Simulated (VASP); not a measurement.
# CaSi2Sb2 (P-3m1) in VASP: relaxation of cell and atoms with PBE

Aim: the relaxation of cell and atoms of CaSi2Sb2 with PBE.

Program: VASP 6.6.1. These are calculated values, not measurements. Logs are shortened: lines on timing, memory, paths and dates and some standing lists are left out, and cuts for length are marked.

**1. The cell of the first run**

The structure is trigonal, space group P-3m1 (No. 164). The conventional cell has a = 4.095 Å, b = 4.095 Å, c = 7.268 Å, α = 90.00°, β = 90.00°, γ = 120.00°. Within 4.2 Å of Ca (site symmetry -3m) lie 6 Si at 3.17 Å and 6 Sb at 3.60 Å and 6 Ca at 4.09 Å. Si (site symmetry 3m) has 4 Sb at 2.43 to 2.44 Å and 3 Ca at 3.17 Å within 3.2 Å. Within 3.2 Å of Sb (site symmetry 3m) lie 4 Si at 2.43 to 2.44 Å and 3 Sb at 2.99 Å.

The cell was built from a structure type or drawn by symmetry, and may not be a known phase.

**2. Relaxation of cell and atoms, PBE**

INCAR reads:

```
PREC = Accurate
ENCUT = 600
EDIFF = 1E-7
ISMEAR = 0
SIGMA = 0.1
LREAL = False
LASPH = True
NELM = 100
ALGO = Normal
ISIF = 3
LWAVE = False
LCHARG = False
GGA = PE
IBRION = 2
NSW = 90
EDIFFG = -0.04
```

KPOINTS reads:

```
Automatic mesh
0
Gamma
  6 6 4
```

POSCAR reads:

```
CaSi2Sb2
1.0
    4.0946194500      0.0000000000      0.0000000000
   -2.0473097300      3.5460444600      0.0000000000
    0.0000000000      0.0000000000      7.2681436600
Ca Si Sb
1 2 2
Direct
    0.0000000000      0.0000000000      0.0000000000
    0.3333333300      0.6666666700      0.2910055800
    0.6666666700      0.3333333300      0.7089944200
    0.3333333300      0.6666666700      0.6256503500
    0.6666666700      0.3333333300      0.3743496500
```

Potentials or basis: VASP PAW PBE potentials, release 64 (Ca_sv, Si, Sb).

Command:

```console
$ cat potpaw_PBE.64/Ca_sv/POTCAR potpaw_PBE.64/Si/POTCAR potpaw_PBE.64/Sb/POTCAR > POTCAR
$ mpirun -np 1 vasp_std > vasp.out
```

OUTCAR:

```text
PREC = Accurate
   ENCUT = 600
   EDIFF = 1E-7
   ISMEAR = 0
   LREAL = False
   LASPH = True
   NELM = 100
   ISIF = 3
   GGA = PE
   IBRION = 2
   NSW = 90
   EDIFFG = -0.04

 ion  position               nearest neighbor table
   1  0.000  0.000  0.000-
   2  0.333  0.667  0.291-   4 2.43   5 2.44   5 2.44   5 2.44
   3  0.667  0.333  0.709-   5 2.43   4 2.44   4 2.44   4 2.44
   4  0.333  0.667  0.626-   2 2.43   3 2.44   3 2.44   3 2.44   5 2.99   5 2.99   5 2.99
   5  0.667  0.333  0.374-   3 2.43   2 2.44   2 2.44   2 2.44   4 2.99   4 2.99   4 2.99

  LATTYP: Found a hexagonal cell.
 ALAT       =     4.0946194500
 C/A-ratio  =     1.7750474125

  Lattice vectors:

 A1 = (   4.0946194500,   0.0000000000,   0.0000000000)
 A2 = (  -2.0473097300,   3.5460444600,   0.0000000000)
 A3 = (   0.0000000000,   0.0000000000,   7.2681436600)

Analysis of symmetry for initial positions (statically):
=====================================================================
 Subroutine PRICEL returns:
 Original cell was already a primitive cell.

 Routine SETGRP: Setting up the symmetry group for a
 hexagonal supercell.

 Subroutine GETGRP returns: Found 12 space group operations
 (whereof 12 operations were pure point group operations)
 out of a pool of 24 trial point group operations.

The static configuration has the point symmetry D_3d.

Analysis of symmetry for dynamics (positions and initial velocities):
=====================================================================
 Subroutine PRICEL returns:
 Original cell was already a primitive cell.

 Routine SETGRP: Setting up the symmetry group for a
 hexagonal supercell.

 Subroutine GETGRP returns: Found 12 space group operations
 (whereof 12 operations were pure point group operations)
 out of a pool of 24 trial point group operations.

The dynamic configuration has the point symmetry D_3d.

 Subroutine INISYM returns: Found 12 space group operations
 (whereof 12 operations are pure point group operations),
 and found     1 'primitive' translations

----------------------------------------------------------------------------------------

                                     Primitive cell

  volume of cell :     105.5313

  direct lattice vectors                    reciprocal lattice vectors
     4.094619450  0.000000000  0.000000000     0.244222940  0.141002181  0.000000000
    -2.047309730  3.546044460  0.000000000     0.000000000  0.282004360  0.000000000
     0.000000000  0.000000000  7.268143660     0.000000000  0.000000000  0.137586714

  length of vectors
     4.094619450  4.094619450  7.268143660     0.282004360  0.282004360  0.137586714

  position of ions in fractional coordinates (direct lattice)
     0.000000000  0.000000000  0.000000000
     0.333333330  0.666666670  0.291005580
     0.666666670  0.333333330  0.708994420
     0.333333330  0.666666670  0.625650350
     0.666666670  0.333333330  0.374349650

  ion indices of the primitive-cell ions
   primitive index   ion index
                 1           1
                 2           2
                 3           3
                 4           4
                 5           5

----------------------------------------------------------------------------------------

 KPOINTS: Automatic mesh

Automatic generation of k-mesh.
 Grid dimensions read from file:
 generate k-points for:    6    6    4

 Generating k-lattice:

  Cartesian coordinates                     Fractional coordinates (reciprocal lattice)
     0.040703823  0.023500363  0.000000000     0.166666667  0.000000000  0.000000000
     0.000000000  0.047000727  0.000000000     0.000000000  0.166666667  0.000000000
     0.000000000  0.000000000  0.034396678     0.000000000  0.000000000  0.250000000

  Length of vectors
     0.047000727  0.047000727  0.034396678

  Shift w.r.t. Gamma in fractional coordinates (k-lattice)
     0.000000000  0.000000000  0.000000000

 Subroutine IBZKPT returns following result:
 ===========================================

 Found     24 irreducible k-points:

 Following reciprocal coordinates:
            Coordinates               Weight
  0.000000  0.000000  0.000000      1.000000
  0.166667  0.000000  0.000000      6.000000
  0.333333 -0.000000  0.000000      6.000000
  0.500000  0.000000  0.000000      3.000000
  0.166667  0.166667  0.000000      6.000000
  0.333333  0.166667  0.000000     12.000000
[... 16 lines left out ...]
  0.333333  0.166667  0.500000     12.000000
  0.333333  0.333333  0.500000      2.000000
   k-points           NKPTS =     24   k-points in BZ     NKDIM =     24   number of bands    NBANDS=     18
   number of dos      NEDOS =    301   number of ions     NIONS =      5
   total plane-waves  NPLWV =  77760
   dimension x,y,z NGX =    36 NGY =   36 NGZ =   60
   dimension x,y,z NGXF=    72 NGYF=   72 NGZF=  120
   ions per type =               1   2   2
   NGX,Y,Z   is equivalent  to a cutoff of  14.62, 14.62, 13.72 a.u.
   NGXF,Y,Z  is equivalent  to a cutoff of  29.23, 29.23, 27.45 a.u.
 SYSTEM =  unknown system
   PREC   = accura    normal or accurate (medium, high low for compatibility)
   ISTART =      0    job   : 0-new  1-cont  2-samecut
   ICHARG =      2    charge: 1-file 2-atom 10-const
   ISPIN  =      1    spin polarized calculation?
   LNONCOLLINEAR =      F non collinear calculations
   LSORBIT =      F    spin-orbit coupling
   LASPH  =      T    aspherical Exc in radial PAW
   ENCUT  =  600.0 eV  44.10 Ry    6.64 a.u.   8.18  8.18 14.52*2*pi/ulx,y,z
   NELM   =    100;   NELMIN=  2; NELMDL= -5     # of ELM steps
   EDIFF  = 0.1E-06   stopping-criterion for ELM
   LREAL  =      F    real-space projection
   EDIFFG = -.4E-01   stopping-criterion for IOM
   NSW    =     90    number of steps for IOM
   IBRION =      2    ionic relax: 0-MD 1-quasi-New 2-CG
   NFREE  =      1    steps in history (QN), initial steepest desc. (CG)
   ISIF   =      3    stress and relaxation
   ISYM   =      2    0-nonsym 1-usesym 2-fastsym
   POTIM  = 0.5000    time-step for ionic-motion
   TEBEG  =    0.0;   TEEND  =   0.0 temperature during run
   PSTRESS=    0.0 pullay stress
   NELECT =      28.0000    total number of electrons
   NUPDOWN=      -1.0000    fix difference up-down
   EMIN   =  10.00;   EMAX   =-10.00  energy-range for DOS
   EFERMI =   0.00;   METHOD = LEGACY
   ISMEAR =     0;   SIGMA  =   0.10  broadening in eV -4-tet -1-fermi 0-gaus
   EFERMI_NEDOS =   21; number of points for ismear=-14 and -15
   IALGO  =     38    algorithm
   IMIX   =      4    mixing-type and parameters
     AMIX     =   0.40;   BMIX     =  1.00
     AMIX_MAG =   1.60;   BMIX_MAG =  1.00
  volume/ion in A,a.u.               =      21.11       142.43
  Fermi-wavevector in a.u.,A,eV,Ry     =   1.051963  1.987922 15.056561  1.106626
  Thomas-Fermi vector in A             =   2.187027
   LORBIT       =      0    0 simple, 1 ext, 2 COOP (PROOUT), +10 PAW based schemes
   GGA     = PE    functional components
   LHFCALC =     F    Hartree Fock is set to
   AEXX    =    0.0000 exact exchange contribution
   IVDW    =     0    specifies the selected vdW correction
   LEPSILON=     F    determine dielectric tensor
   LRPA    =     F    only Hartree local field effects (RPA)
 conjugate gradient relaxation of ions
 non-spin polarized calculation
 Gauss-broadening in eV      SIGMA  =   0.10
  energy-cutoff  :      600.00
  volume of cell :      105.53
 maximum number of plane-waves:      3538
 NGX is ok and might be reduce to    36
   NGX = 17   NGY = 17   NGZ = 29

--------------------------------------- Ionic step        1  -------------------------------------------

 number of electron      28.0000001 magnetization

 Free energy of the ion-electron system (eV)
  ---------------------------------------------------
  ext. energy  EPLUGINS =         0.00000000
  ---------------------------------------------------
  free energy    TOTEN  =       -16.79314549 eV

  energy without entropy =      -16.76972551  energy(sigma->0) =      -16.78143550

 E-fermi :   8.7601     XC(G=0): -10.1840

 val. band max:        8.7517034242   @ k =   0.3333  -0.0000   0.0000
 cond. band min:       8.7763614195   @ k =   0.1667   0.1667   0.5000
 fundamental gap:      0.0246579953
 Fermi energy:         8.7601262321

 k-point     1 :       0.0000    0.0000    0.0000
  band No.  band energies     occupation
      1     -32.9011      2.00000
      2     -13.9941      2.00000
      3     -13.8787      2.00000
      4     -13.8787      2.00000
      5      -6.7692      2.00000
      6      -3.0711      2.00000
[... 10 lines left out ...]
     17       9.0491      0.00004
     18       9.5008      0.00000
[... 517 lines left out ...]
  energy  without entropy=      -16.7697255119  energy(sigma->0) =      -16.78143550

--------------------------------------- Ionic step        2  -------------------------------------------

 number of electron      27.9999997 magnetization

 E-fermi :   3.7222     XC(G=0):  -8.1663

 val. band max:        3.6696151744   @ k =  -0.1667   0.5000   0.2500
 cond. band min:       3.7246035624   @ k =   0.1667   0.1667   0.0000
 fundamental gap:      0.0549883881
 Fermi energy:         3.7222478354

 k-point     1 :       0.0000    0.0000    0.0000
  band No.  band energies     occupation
      1     -39.1454      2.00000
      2     -20.1077      2.00000
      3     -20.0839      2.00000
      4     -20.0839      2.00000
      5      -7.1509      2.00000
      6      -5.8771      2.00000
[... 10 lines left out ...]
     17       4.4744      0.00000
     18       4.4744      0.00000
[... 552 lines left out ...]
  FREE ENERGIE OF THE ION-ELECTRON SYSTEM (eV)
  ---------------------------------------------------
  free  energy   TOTEN  =       -20.1885716425 eV

  energy  without entropy=      -20.1798681526  energy(sigma->0) =      -20.18421990

[... ionic steps 4 to 25 ...]

--------------------------------------- Ionic step       26  -------------------------------------------

 number of electron      28.0000000 magnetization

------------------------ aborting loop because EDIFF is reached ----------------------------------------

  FORCE on cell =-STRESS in cart. coord.  units (eV):
  Direction    XX          YY          ZZ          XY          YZ          ZX
  --------------------------------------------------------------------------------------
  -------------------------------------------------------------------------------------
  Total       -0.2202786     -0.2202786      0.3950059      0.0000000     -0.0000000      0.0000000
  in kB       -2.7573554     -2.7573554      4.9445180      0.0000000     -0.0000000      0.0000000
  external PRESSURE =      -0.1900643 kB  Pullay stress =       0.0000000 kB
[... 63 lines left out ...]
  energy  without entropy=      -20.9460681181  energy(sigma->0) =      -20.95364792

--------------------------------------- Ionic step       28  -------------------------------------------

 number of electron      28.0000000 magnetization

 Free energy of the ion-electron system (eV)
  ---------------------------------------------------
  ext. energy  EPLUGINS =         0.00000000
  ---------------------------------------------------
  free energy    TOTEN  =       -20.96129410 eV

  energy without entropy =      -20.94577891  energy(sigma->0) =      -20.95353651

 E-fermi :   6.2485     XC(G=0):  -9.4613

 val. band max:        6.2200337689   @ k =   0.3333   0.3333   0.5000
 cond. band min:       6.2752338488   @ k =   0.1667   0.0000   0.2500
 fundamental gap:      0.0552000799
 Fermi energy:         6.2485036400

 k-point     1 :       0.0000    0.0000    0.0000
  band No.  band energies     occupation
      1     -35.1534      2.00000
      2     -16.2062      2.00000
      3     -16.1897      2.00000
      4     -16.1897      2.00000
      5      -5.6456      2.00000
      6      -3.0191      2.00000
[... 10 lines left out ...]
     17       6.7939      0.00000
     18       6.7939      0.00000
[... 513 lines left out ...]
  FREE ENERGIE OF THE ION-ELECTRON SYSTEM (eV)
  ---------------------------------------------------
  free  energy   TOTEN  =       -20.9612940988 eV

  energy  without entropy=      -20.9457789120  energy(sigma->0) =      -20.95353651

 reached required accuracy - stopping structural energy minimisation
```

Wall time 20 min (1 thread of Intel Xeon Platinum 8488C (Sapphire Rapids), shared host); peak memory 0.32 GiB.

Results:

- Free energy: -20.9613 eV
- Relaxed volume: 25.62 Å³/atom
- Relaxed cell: a = 4.960 Å, b = 4.960 Å, c = 6.012 Å, α = 90.00°, β = 90.00°, γ = 120.00°
- Space group after relaxing (to 0.1 Å): P-3m1 (No. 164)
- Energy gained by relaxing: 833.6 meV/atom
- Ionic steps: 28
- Pressure after relaxing: -0.1 GPa
- Largest force after relaxing: 0.032 eV/Å
- Band gap on the k mesh: zero (bands 14 and 15 overlap by 0.73 eV)

Forces on the atoms (eV/Å):
```
Ca   0.000  0.000  0.000
Si   0.000  0.000 -0.032
Si   0.000  0.000  0.032
Sb   0.000  0.000  0.018
Sb   0.000  0.000 -0.018
```

The path:
| step | energy change (eV) | largest force (eV/Å) | pressure (GPa) | volume (Å³) |
| --- | --- | --- | --- | --- |
| 1 | 0.0000 | 3.8338 | 29.94 | 105.53 |
| 2 | -2.5470 | 0.2465 | -6.63 | 177.86 |
| 3 | -3.3954 | 0.5809 | -0.75 | 144.63 |
| 4 | -3.3952 | 0.5583 | -1.02 | 145.50 |
| 5 | -3.4733 | 0.4934 | -0.79 | 143.16 |
| 6 | -3.6472 | 0.2943 | 0.05 | 136.14 |
| 7 | -3.7650 | 0.1517 | 3.45 | 122.07 |
| 8 | -3.8074 | 0.2401 | 3.13 | 122.27 |
| 9 | -3.9273 | 0.3713 | 2.45 | 122.74 |
| 10 | -4.0778 | 0.4175 | 1.56 | 123.03 |
| 11 | -4.0995 | 0.3801 | 0.79 | 124.82 |
| 12 | -4.1140 | 0.3328 | -0.41 | 127.96 |
| 13 | -4.1252 | 0.2660 | -0.35 | 127.91 |
| 14 | -4.1367 | 0.1544 | -0.15 | 127.77 |
| 15 | -4.1426 | 0.1315 | 0.05 | 127.34 |
| 16 | -4.1462 | 0.0983 | 0.38 | 126.70 |
| 17 | -4.1490 | 0.0731 | 0.01 | 127.69 |
| 18 | -4.1493 | 0.0618 | -0.17 | 128.19 |
| 19 | -4.1513 | 0.0781 | -0.17 | 128.20 |
| 20 | -4.1548 | 0.1445 | -0.13 | 128.22 |
| 21 | -4.1537 | 0.1435 | 0.08 | 128.23 |
| 22 | -4.1559 | 0.1730 | -0.07 | 128.23 |
| 23 | -4.1571 | 0.1694 | -0.06 | 128.20 |
| 24 | -4.1602 | 0.1497 | -0.03 | 128.12 |
| 25 | -4.1635 | 0.0837 | 0.03 | 127.96 |
| 26 | -4.1657 | 0.0709 | -0.02 | 127.99 |
| 27 | -4.1681 | 0.0246 | -0.13 | 128.10 |
| 28 | -4.1681 | 0.0323 | -0.12 | 128.08 |

Final structure:
```yaml
crystal:
  lattice:
    - [4.95989, 0.00000, 0.00000]
    - [-2.47994, 4.29539, 0.00000]
    - [0.00000, 0.00000, 6.01195]
  atoms:
    - { symbol: Ca, position: [0.00000, 0.00000, 0.00000] }
    - { symbol: Si, position: [0.33333, 0.66667, 0.25651] }
    - { symbol: Si, position: [0.66667, 0.33333, 0.74349] }
    - { symbol: Sb, position: [0.33333, 0.66667, 0.72340] }
    - { symbol: Sb, position: [0.66667, 0.33333, 0.27660] }
```

Caveat: the volume moved by over 15 % at a fixed basis, so the end points are rough; spin-orbit coupling is left out, which moves the levels of the heavy elements.
